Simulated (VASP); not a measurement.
Write the native input for VASP 6.6.1 that does the following.

| Quantity | Value |
| --- | --- |
| Task | single point |
| Functional | PBEsol |
| Potentials or basis | VASP PAW PBE potentials, release 64 (Al) |
| Cutoff | 500 eV |
| k mesh | 13 × 13 × 9 |
| Occupations | fermi-dirac, width 0.1 eV |
| Spin | no spin polarisation |
| Dipole correction | no |
| Further INCAR settings | ALGO = Normal; EDIFF = 1e-06; NBANDS = 10; ISYM = 0 |

The structure of Al lies in POSCAR:

```
Al
1.0
   -3.2833402705      2.8773938180      1.3617289843
    2.8773938180     -3.2833402705      1.3617289843
    2.3797961288      2.3797961288     -2.1052206555
Al
2
Direct
    0.9896550344      0.0103449656      0.0000000000
    0.7603449656      0.2396550344      0.5000000000
```

These files were run (other wordings do the same):

INCAR

```
SYSTEM = Al
PREC = Accurate
ENCUT = 500
EDIFF = 1E-6
ISMEAR = -1
SIGMA = 0.1
LREAL = .FALSE.
LASPH = .TRUE.
NELM = 120
ALGO = Normal
ISIF = 2
LWAVE = .FALSE.
LCHARG = .FALSE.
GGA = PS
NBANDS = 10
ISYM = 0
GGA_COMPAT = .FALSE.
```

KPOINTS

```
regular mesh
0
G
  13 13 9
  0 0 0
```

Potentials or basis: VASP PAW PBE potentials, release 64 (Al).

Run with:

```sh
$ cat potpaw_PBE.64/Al/POTCAR > POTCAR
$ mpirun -np 1 vasp_std > vasp.out
```

Results of the run:

```json
{"Pressure": "0.1 GPa", "Band gap on the k mesh": "zero (bands 3 and 4 overlap by 8.41 eV)"}
```

Caveat: the PAW data sets were made with another functional, which shifts forces and pressure a little.

It took 90 s on 1 thread of Intel(R) Xeon(R) Platinum 8559C (Emerald Rapids), with other jobs on the host, peak memory 0.33 GiB.
